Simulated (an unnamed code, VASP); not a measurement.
**Ni in VASP and in the unnamed code**

INCAR

```
  PREC = Accurate
  ENCUT = 520
  EDIFF = 1E-6
  ISMEAR = -1
  SIGMA = 0.05
  LREAL = False
  LASPH = True
  NELM = 150
  ALGO = Normal
  ISIF = 2
  LWAVE = False
  LCHARG = False
  ISPIN = 2
  MAGMOM = 0.607
  LORBIT = 11
  LMAXMIX = 4
  NBANDS = 15
```

The input KPOINTS:

```
regular mesh
0
Gamma
  10 10 10
```

File POSCAR:

```
Ni
1.0
    0.0000000000      1.7124646296      1.7124646296
    1.7124646296      0.0000000000      1.7124646296
    1.7124646296      1.7124646296      0.0000000000
Ni
1
Direct
    0.0000000000      0.0000000000      0.0000000000
```

Input for the unnamed code:

```yaml
crystal:
  lattice:
    - [0.0, 1.7124646296, 1.7124646296]
    - [1.7124646296, 0.0, 1.7124646296]
    - [1.7124646296, 1.7124646296, 0.0]
  atoms:
    - { symbol: Ni, position: [0.0, 0.0, 0.0], spin: 0.607 }
hamiltonian:
  xc: lda
  pseudopotentials:
    kind: paw
    paw:
      Ni: "pseudopotentials/Ni.paw"
basis:
  ecutwfc: 420
  fft_grid_basis: typed
kpoints:
  mp_grid: { grid: [10, 10, 10], shift: [0, 0, 0] }
magnetization:
  spin_polarized: true
scf:
  occupations: { method: fermi_dirac, width: 0.05 }
  lower_state_search: "off"
output:
  stress: true
  write_density: true
  write_potential: true
  elf: true
  volumetric_format: npy
```

Alike in both runs: task single point; functional LDA; k mesh 10 × 10 × 10; occupations fermi-dirac, width 0.05 eV; collinear spin.

|  | VASP | unnamed code |
| --- | --- | --- |
| version | VASP 6.6.1 | unnamed code |
| potentials or method | VASP PAW LDA potentials, release 64 (Ni), cutoff 520 eV | plane waves (420 eV) with PAW, scalar-relativistic |
| valence electrons in the cell | 10 | 18 |

```csv
,VASP,unnamed code,unnamed code less VASP
pressure (GPa),0.1,0.4,+0.32
net moment per atom (μB),0.64,0.68,+0.036
size of the moment on the site where the two differ most (μB),0.64,0.70,+0.062
```

LDA's correlation is that of Perdew and Zunger in VASP and of Perdew and Wang (1992) in the unnamed code. Site moments also hang on the region over which each program counts them. VASP's potentials hold 10 valence electrons a cell and the unnamed code's 18, so a difference there can come from the potentials and not from the codes.

Time and hardware:

- unnamed code: 1 s of wall time on 2 threads of an Arm Neoverse V2, started by `dft run input.yaml --threads 2 --pin off --max-ram 5120MiB --backend cpu --events-out ev --progress --plain --runs-dir out`.

Each run was timed once on a host shared with other jobs, which can slow it. A run may also have computed things that aren't shown. The unnamed code was a development build. These times show the scale of the cost.
